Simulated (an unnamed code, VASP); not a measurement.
# Two plane-wave programs on MgO

```
Mg O
1.0
     0.00000    2.08035    2.08035
     2.08035    0.00000    2.08035
     2.08035    2.08035    0.00000
Mg O
1 1
Direct
  0.00000 0.00000 0.00000
  0.50000 0.50000 0.50000
```

Alike in both runs: functional LDA; k mesh 10 × 10 × 10; occupations gaussian, width 0.02 eV; no spin polarisation.

The unnamed code relaxed the structure, and its values are those at the end. VASP's run is a single point on that final structure, the one shown.

```csv
,VASP,unnamed code
version,VASP 6.6.1,unnamed code
potentials or method,"VASP PAW LDA potentials, release 64 (Mg, O), cutoff 520 eV","scalar-relativistic, plane waves, PAW"
valence electrons in the cell,8,16
```

|  | VASP | unnamed code | unnamed code less VASP |
| --- | --- | --- | --- |
| gap on the k mesh at the Fermi level (eV) | 5.02 | 5.03 | +0.005 |
| least direct gap on the mesh (eV) | 5.02 | 5.03 | +0.005 |
| pressure (GPa) | -1.9 | 0.0 | +1.86 |

LDA's correlation is that of Perdew and Zunger in VASP and of Perdew and Wang (1992) in the unnamed code. VASP's potentials hold 8 valence electrons a cell and the unnamed code's 16, so a difference there can come from the potentials and not from the codes.

Time and hardware:

|  | unnamed code | VASP |
| --- | --- | --- |
| wall time | 1.9 s | not given |
| run on | 2 threads | 1 core |
| processor | Intel Xeon 6975P-C (Granite Rapids) | Intel Xeon 6975P-C |
| launch command | `dft run input.yaml --threads 2 --pin off --max-ram 6144MiB --backend cpu --events-out ev --progress --plain --runs-dir out` | `mpirun -np 1 vasp_std > vasp.out` |

Each time is that of a single run on a shared host, so it is rough. The unnamed code's time covers its whole relaxation, of 4 steps. The unnamed code was a development build.
